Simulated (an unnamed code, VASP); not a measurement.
## Two plane-wave programs on MgCd3Te4

File INCAR:

```
SYSTEM = MgCd3Te4
PREC = Accurate
ENCUT = 520
EDIFF = 1E-7
ISMEAR = 0
SIGMA = 0.02
LREAL = .False.
LASPH = .True.
NELM = 80
ALGO = Normal
ISIF = 2
LWAVE = .False.
LCHARG = .False.
GGA = PE
NBANDS = 41
```

Contents of KPOINTS:

```
regular mesh
0
Gamma
  6 6 6
  0 0 0
```

File POSCAR:

```
MgCd3Te4
1.0
   -3.2953227955      3.2953227955      6.5904730229
    3.2953227955     -3.2953227955      6.5904730229
    3.2953227955      3.2953227955     -6.5904730229
Mg Cd Te
1 3 4
Direct
    0.0000000000      0.0000000000      0.0000000000
    0.7500000000      0.2500000000      0.5000000000
    0.5000000000      0.5000000000      0.0000000000
    0.2500000000      0.7500000000      0.5000000000
    0.8766016996      0.3706408876      0.0000000000
    0.6293591124      0.6293591124      0.5059608120
    0.3706408876      0.8766016996      0.0000000000
    0.1233983004      0.1233983004      0.4940391880
```

Input for the unnamed code:

```yaml
crystal:
  lattice:
    - [-3.2953227955, 3.2953227955, 6.5904730229]
    - [3.2953227955, -3.2953227955, 6.5904730229]
    - [3.2953227955, 3.2953227955, -6.5904730229]
  atoms:
    - { symbol: Mg, position: [0.0, 0.0, 0.0] }
    - { symbol: Cd, position: [0.75, 0.25, 0.5] }
    - { symbol: Cd, position: [0.5, 0.5, 0.0] }
    - { symbol: Cd, position: [0.25, 0.75, 0.5] }
    - { symbol: Te, position: [0.8766016996, 0.3706408876, 0.0] }
    - { symbol: Te, position: [0.6293591124, 0.6293591124, 0.505960812] }
    - { symbol: Te, position: [0.3706408876, 0.8766016996, 0.0] }
    - { symbol: Te, position: [0.1233983004, 0.1233983004, 0.494039188] }
basis:
  ecutwfc: 420
kpoints:
  mp_grid: { grid: [6, 6, 6] }
hamiltonian:
  xc: pbe
scf:
  occupations: { method: gaussian, width: 0.02 }
  n_extra_bands: 32
output:
  forces: false
  stress: false
  eigenvalues: true
  optics: { e_range: [0, 14], sigma: 0.1, nscf_kmesh: { grid: [9, 9, 9] } }
checkpoint:
  read: start.run
  write: ck
  compress: false
  write_wavefunctions: false
  write_every: 100000
```

Alike in both runs: task single point; functional PBE; k mesh 6 × 6 × 6; occupations gaussian, width 0.02 eV; no spin polarisation.

```csv
,VASP,unnamed code
version,VASP 6.6.1,unnamed code
potentials or method,"VASP PAW PBE potentials, release 64 (Mg, Cd, Te)","scalar-relativistic, plane waves, PAW"
plane-wave cutoff (eV),520,420
valence electrons in the cell,62,134
```

```tsv
	VASP	unnamed code	unnamed code less VASP
gap on the k mesh at the Fermi level (eV)	1.01	1.02	+0.004
least direct gap on the mesh (eV)	1.01	1.02	+0.004
```

VASP's potentials hold 62 valence electrons a cell and the unnamed code's 134, so a difference there can come from the potentials and not from the codes.

Spin-orbit coupling is off throughout.

Time and hardware:

|  | unnamed code | VASP |
| --- | --- | --- |
| wall time | 15 min | not given |
| run on | 1 thread | 1 core |
| processor | AMD EPYC 9R45 (Zen 5) | AMD EPYC 7R13 (Zen 3) |
| launch command | `dft run input.yaml --threads 1 --pin off --max-ram 2560MiB --backend cpu --events-out ev --progress --plain --runs-dir out` | `mpirun -np 1 vasp_std > vasp.out` |

Each run was timed once on a shared host, so it is rough. A run may also have computed things that aren't shown. The unnamed code was a development build.
